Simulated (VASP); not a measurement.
# MoSe2 in VASP: single point with r2SCAN

Aim: the single point of MoSe2 with r2SCAN.

All numbers are computed with VASP 6.6.1; they aren't measurements. Logs are shortened: lines on timing, memory, paths and dates and some standing lists are left out, and cuts for length are marked.

## 1. The cell of the first run

The cell holds a slab with vacuum, 3 atoms: a = 3.286 Å, b = 3.286 Å, c = 30.978 Å, α = 90.00°, β = 90.00°, γ = 120.00°.

## 2. Single point, r2SCAN, non-collinear spin, zero start, spin-orbit coupling (strain -1.0%)

The input, POSCAR:

```
MoSe2
1.0
    3.2857368236      0.0000000000      0.0000000000
   -1.6428684118      2.8455315594      0.0000000000
    0.0000000000      0.0000000000     30.9777226384
Mo Se
1 2
Direct
    0.3333333333      0.6666666667      0.2905313636
    0.6666666667      0.3333333333      0.3442632113
    0.6666666667      0.3333333333      0.2367995159
```

The input, INCAR.step1:

```
SYSTEM = MoSe2
PREC = Accurate
ENCUT = 440
ISMEAR = 0
SIGMA = 0.01
LREAL = .False.
LASPH = .True.
NELM = 200
MAGMOM = 0 0 0 0 0 0 0 0 0
LSORBIT = .True.
GGA_COMPAT = .False.
LMAXMIX = 4
LDIPOL = .True.
IDIPOL = 3
DIPOL = 0.5 0.5 0.291
NBANDS = 39
GGA = PE
ALGO = Normal
EDIFF = 1E-5
LWAVE = .True.
LCHARG = .False.
NELMDL = -8
```

The input, INCAR.step2:

```
SYSTEM = MoSe2
PREC = Accurate
ENCUT = 440
EDIFF = 1E-6
ISMEAR = 0
SIGMA = 0.01
LREAL = .False.
LASPH = .True.
NELM = 200
ALGO = Normal
ISIF = 2
LWAVE = .False.
LCHARG = .False.
MAGMOM = 0 0 0 0 0 0 0 0 0
LORBIT = 11
LSORBIT = .True.
GGA_COMPAT = .False.
LORBMOM = .True.
LMAXMIX = 4
LDIPOL = .True.
IDIPOL = 3
DIPOL = 0.5 0.5 0.291
METAGGA = R2SCAN
LMIXTAU = .True.
NBANDS = 39
ISTART = 1
```

The input, KPOINTS:

```
Automatic mesh
0
Gamma
  12 12 1
  0 0 0
```

Potentials or basis: VASP PAW PBE potentials, release 64 (Mo_sv, Se).

Started as:

```
$ cat potpaw_PBE.64/Mo_sv/POTCAR potpaw_PBE.64/Se/POTCAR > POTCAR
$ cp INCAR.step1 INCAR
$ mpirun -np 1 vasp_ncl > vasp.out
$ cp INCAR.step2 INCAR
$ mpirun -np 1 vasp_ncl > vasp.out
```

OUTCAR:

```text
SYSTEM = MoSe2
   PREC = Accurate
   ENCUT = 440
   EDIFF = 1E-6
   ISMEAR = 0
   LREAL = .False.
   LASPH = .True.
   NELM = 200
   ISIF = 2
   LORBIT = 11
   LSORBIT = .True.
   METAGGA = R2SCAN
   ISTART = 1

 ion  position               nearest neighbor table
   1  0.333  0.667  0.291-   2 2.52   3 2.52   2 2.52   3 2.52   2 2.52   3 2.52
   2  0.667  0.333  0.344-   1 2.52   1 2.52   1 2.52
   3  0.667  0.333  0.237-   1 2.52   1 2.52   1 2.52

  LATTYP: Found a hexagonal cell.
 ALAT       =     3.2857368236
 C/A-ratio  =     9.4279378725

  Lattice vectors:

 A1 = (   3.2857368236,   0.0000000000,   0.0000000000)
 A2 = (  -1.6428684118,   2.8455315594,   0.0000000000)
 A3 = (   0.0000000000,   0.0000000000,  30.9777226384)

Analysis of symmetry for initial positions (statically):
=====================================================================
 Subroutine PRICEL returns:
 Original cell was already a primitive cell.

 Routine SETGRP: Setting up the symmetry group for a
 hexagonal supercell.

 Subroutine GETGRP returns: Found 12 space group operations
 (whereof  6 operations were pure point group operations)
 out of a pool of 24 trial point group operations.

The static configuration has the point symmetry C_3v.
 The point group associated with its full space group is D_3h.

Analysis of symmetry for dynamics (positions and initial velocities):
=====================================================================
 Subroutine PRICEL returns:
 Original cell was already a primitive cell.

 Routine SETGRP: Setting up the symmetry group for a
 hexagonal supercell.

 Subroutine GETGRP returns: Found 12 space group operations
 (whereof  6 operations were pure point group operations)
 out of a pool of 24 trial point group operations.

The dynamic configuration has the point symmetry C_3v.
 The point group associated with its full space group is D_3h.

Analysis of structural, dynamic, and magnetic symmetry:
=====================================================================
 Subroutine PRICEL returns:
 Original cell was already a primitive cell.

 Routine SETGRP: Setting up the symmetry group for a
 hexagonal supercell.

 Subroutine GETGRP returns: Found 12 space group operations
 (whereof  6 operations were pure point group operations)
 out of a pool of 24 trial point group operations.

The overall configuration has the point symmetry C_3v.
 The point group associated with its full space group is D_3h.

 Subroutine INISYM returns: Found 12 space group operations
 (whereof  6 operations are pure point group operations),
 and found     1 'primitive' translations

----------------------------------------------------------------------------------------

                                     Primitive cell

  volume of cell :     289.6314

  direct lattice vectors                    reciprocal lattice vectors
     3.285736824  0.000000000  0.000000000     0.304345738  0.175714094  0.000000000
    -1.642868412  2.845531559  0.000000000     0.000000000  0.351428188  0.000000000
     0.000000000  0.000000000 30.977722638     0.000000000  0.000000000  0.032281263

  length of vectors
     3.285736824  3.285736824 30.977722638     0.351428188  0.351428188  0.032281263

  position of ions in fractional coordinates (direct lattice)
     0.333333333  0.666666667  0.290531364
     0.666666667  0.333333333  0.344263211
     0.666666667  0.333333333  0.236799516

  ion indices of the primitive-cell ions
   primitive index   ion index
                 1           1
                 2           2
                 3           3

----------------------------------------------------------------------------------------

 KPOINTS: Automatic mesh

Automatic generation of k-mesh.
 Grid dimensions read from file:
 generate k-points for:   12   12    1

 Generating k-lattice:

  Cartesian coordinates                     Fractional coordinates (reciprocal lattice)
     0.025362145  0.014642841  0.000000000     0.083333333  0.000000000  0.000000000
     0.000000000  0.029285682  0.000000000     0.000000000  0.083333333  0.000000000
     0.000000000  0.000000000  0.032281263     0.000000000  0.000000000  1.000000000

  Length of vectors
     0.029285682  0.029285682  0.032281263

  Shift w.r.t. Gamma in fractional coordinates (k-lattice)
     0.000000000  0.000000000  0.000000000

 Subroutine IBZKPT returns following result:
 ===========================================

[... 65 lines left out ...]
   IMIX   =      4    mixing-type and parameters
     AMIX     =   0.40;   BMIX     =  1.00
     AMIX_MAG =   1.60;   BMIX_MAG =  1.00
  volume/ion in A,a.u.               =      96.54       651.51
  Fermi-wavevector in a.u.,A,eV,Ry     =   0.733023  1.385212  7.310712  0.537322
  Thomas-Fermi vector in A             =   1.825629
   LORBIT       =     11    0 simple, 1 ext, 2 COOP (PROOUT), +10 PAW based schemes
   METAGGA = R2SCAN    functional components
   LHFCALC =     F    Hartree Fock is set to
   AEXX    =    0.0000 exact exchange contribution
   IVDW    =     0    specifies the selected vdW correction
   LEPSILON=     F    determine dielectric tensor
   LRPA    =     F    only Hartree local field effects (RPA)
 Gauss-broadening in eV      SIGMA  =   0.01
  energy-cutoff  :      440.00
  volume of cell :      289.63
 maximum number of plane-waves:     12238
   NGX = 11   NGY = 11   NGZ =105

 number of electron      26.0000001 magnetization       0.0000000     -0.0000000     -0.0000000

 dipolmoment           0.000000      0.000000      0.000000 electrons x Angstroem

 number of electron      26.0000001 magnetization       0.0000000      0.0000000      0.0000000

 number of electron      26.0000001 magnetization      -0.0000000      0.0000000      0.0000000

 dipolmoment           0.000000      0.000000     -0.000000 electrons x Angstroem

 Free energy of the ion-electron system (eV)
  ---------------------------------------------------
  ext. energy  EPLUGINS =         0.00000000
  ---------------------------------------------------
  free energy    TOTEN  =       -57.02654571 eV

  energy without entropy =      -57.02654571  energy(sigma->0) =      -57.02654571

 E-fermi :  -2.8170     XC(G=0):  -2.5924

 val. band max:       -3.0401652422   @ k =   0.3333   0.3333   0.0000
 cond. band min:      -1.5166524196   @ k =   0.3333   0.3333   0.0000
 fundamental gap:      1.5235128227
 Fermi energy:        -2.8170097185

 k-point     1 :       0.0000    0.0000    0.0000
  band No.  band energies     occupation
      1     -65.8946      1.00000
      2     -65.8946      1.00000
      3     -40.8397      1.00000
      4     -40.8397      1.00000
      5     -38.4785      1.00000
      6     -38.4785      1.00000
[... 973 lines left out ...]
     37       4.7099      0.00000
     38       4.7105      0.00000

 [... further k-points ...]

 [bands above 38 left out]

------------------------ aborting loop because EDIFF is reached ----------------------------------------

 vacuum level on the upper side and lower side of the slab       (xc-potential included)        -0.002        -0.004

  FORCE on cell =-STRESS in cart. coord.  units (eV):
  Direction    XX          YY          ZZ          XY          YZ          ZX
  --------------------------------------------------------------------------------------
  -------------------------------------------------------------------------------------
  Total        0.9466210      0.9466210      0.1065098      0.0000000      0.0000000      0.0000000
  in kB        5.2364994      5.2364994      0.5891891      0.0000000      0.0000000      0.0000000
  external PRESSURE =       3.6873960 kB  Pullay stress =       0.0000000 kB

 VOLUME and BASIS-vectors are now :
 -----------------------------------------------------------------------------
  energy-cutoff  :      440.00
  volume of cell :      289.63
      direct lattice vectors                 reciprocal lattice vectors
     3.285736824  0.000000000  0.000000000     0.304345738  0.175714094  0.000000000
    -1.642868412  2.845531559  0.000000000     0.000000000  0.351428188  0.000000000
     0.000000000  0.000000000 30.977722638     0.000000000  0.000000000  0.032281263

 POSITION                                       TOTAL-FORCE (eV/Angst)
 -----------------------------------------------------------------------------------
     -0.00000      1.89702      9.00000        -0.000000      0.000000      0.000000
      1.64287      0.94851     10.66449         0.000000     -0.000000      0.046466
      1.64287      0.94851      7.33551        -0.000000     -0.000000     -0.046466
 -----------------------------------------------------------------------------------
    total drift:                                0.000000     -0.000000     -0.000005

  FREE ENERGIE OF THE ION-ELECTRON SYSTEM (eV)
  ---------------------------------------------------
  free  energy   TOTEN  =       -57.0265457055 eV

  energy  without entropy=      -57.0265457055  energy(sigma->0) =      -57.02654571

 vacuum level on the upper side and lower side of the slab         2.383         2.382

 orbital moment (x)

 # of ion     p       d       tot
 ----------------------------------------
  1        -0.000   0.000   0.000
  2         0.000  -0.000  -0.000
  3        -0.000   0.000   0.000
 ----------------------------------------
            0.000   0.000   0.000

 orbital moment (y)

 # of ion     p       d       tot
 ----------------------------------------
  1         0.000  -0.000  -0.000
  2         0.000  -0.000   0.000
  3        -0.000   0.000  -0.000
 ----------------------------------------
            0.000  -0.000   0.000

 orbital moment (z)

 # of ion     p       d       tot
 ----------------------------------------
  1         0.000   0.000   0.000
  2         0.000   0.000   0.000
  3         0.000   0.000   0.000
 ----------------------------------------
            0.000   0.000   0.000

 Spin-Orbit-Coupling matrix elements

 Ion:    1  E_soc:     -0.1901571
 l=   1
     0.0000000    -0.0287671    -0.0287735
    -0.0287671     0.0000000    -0.0287671
    -0.0287735    -0.0287671     0.0000000
 l=   2
     0.0000000    -0.0005049     0.0000000    -0.0005049    -0.0028019
    -0.0005049     0.0000000    -0.0017442    -0.0004609    -0.0005049
     0.0000000    -0.0017442     0.0000000    -0.0017442     0.0000000
    -0.0005049    -0.0004609    -0.0017442     0.0000000    -0.0005049
    -0.0028019    -0.0005049     0.0000000    -0.0005049     0.0000000
 l=   3
     0.0000000     0.0000000     0.0000000     0.0000000     0.0000000     0.0000000     0.0000000
     0.0000000     0.0000000     0.0000000     0.0000000     0.0000000     0.0000000     0.0000000
     0.0000000     0.0000000     0.0000000     0.0000000     0.0000000     0.0000000     0.0000000
     0.0000000     0.0000000     0.0000000     0.0000000     0.0000000     0.0000000     0.0000000
[... 29 lines left out ...]
 l=   2
     0.0000000     0.0000007     0.0000000     0.0000007    -0.0000054
     0.0000007     0.0000000    -0.0000008     0.0000074     0.0000007
     0.0000000    -0.0000008     0.0000000    -0.0000008     0.0000000
     0.0000007     0.0000074    -0.0000008     0.0000000     0.0000007
    -0.0000054     0.0000007     0.0000000     0.0000007     0.0000000
 l=   3
     0.0000000     0.0000000     0.0000000     0.0000000     0.0000000     0.0000000     0.0000000
     0.0000000     0.0000000     0.0000000     0.0000000     0.0000000     0.0000000     0.0000000
     0.0000000     0.0000000     0.0000000     0.0000000     0.0000000     0.0000000     0.0000000
     0.0000000     0.0000000     0.0000000     0.0000000     0.0000000     0.0000000     0.0000000
     0.0000000     0.0000000     0.0000000     0.0000000     0.0000000     0.0000000     0.0000000
     0.0000000     0.0000000     0.0000000     0.0000000     0.0000000     0.0000000     0.0000000
     0.0000000     0.0000000     0.0000000     0.0000000     0.0000000     0.0000000     0.0000000

 total charge

# of ion       s       p       d       tot
------------------------------------------
    1        2.267   6.192   3.916  12.375
    2        1.476   2.385   0.064   3.925
    3        1.476   2.385   0.064   3.925
--------------------------------------------------
tot          5.220  10.962   4.044  20.226

 magnetization (x)

# of ion       s       p       d       tot
------------------------------------------
    1        0.000   0.000   0.000   0.000
    2        0.000   0.000   0.000   0.000
    3        0.000   0.000  -0.000   0.000
--------------------------------------------------
tot          0.000   0.000   0.000   0.000

 magnetization (y)

# of ion       s       p       d       tot
------------------------------------------
    1       -0.000   0.000  -0.000  -0.000
    2        0.000   0.000   0.000   0.000
    3        0.000   0.000   0.000   0.000
--------------------------------------------------
tot         -0.000   0.000  -0.000  -0.000

 magnetization (z)

# of ion       s       p       d       tot
------------------------------------------
    1        0.000   0.000  -0.000  -0.000
    2       -0.000  -0.000   0.000  -0.000
    3       -0.000   0.000   0.000   0.000
--------------------------------------------------
tot         -0.000   0.000  -0.000  -0.000
```

Wall time 1.5 h (1 thread of AMD EPYC 9R45 (Zen 5), shared host); peak memory 1.3 GiB.

Results:

| Item | Value |
| --- | --- |
| Free energy | -57.0265 eV |
| Largest force | 0.046 eV/Å |
| Net moment | 0.00 μB per cell |
| Valence electrons inside the program's atomic spheres | Mo 12.38; Se 3.92 |

Forces in eV/Å, atoms in the order of the input:
```
Mo   0.000  0.000  0.000
Se   0.000  0.000  0.046
Se   0.000  0.000 -0.046
```

Moments on the atoms (μB; x, y, z):
```
Mo  0.00 0.00 0.00
Se  0.00 0.00 0.00
Se  0.00 0.00 0.00
```

Caveat: the cell differs from its parent crystal (strain -1.0%); the PAW data sets were made with another functional, which shifts forces and pressure a little.
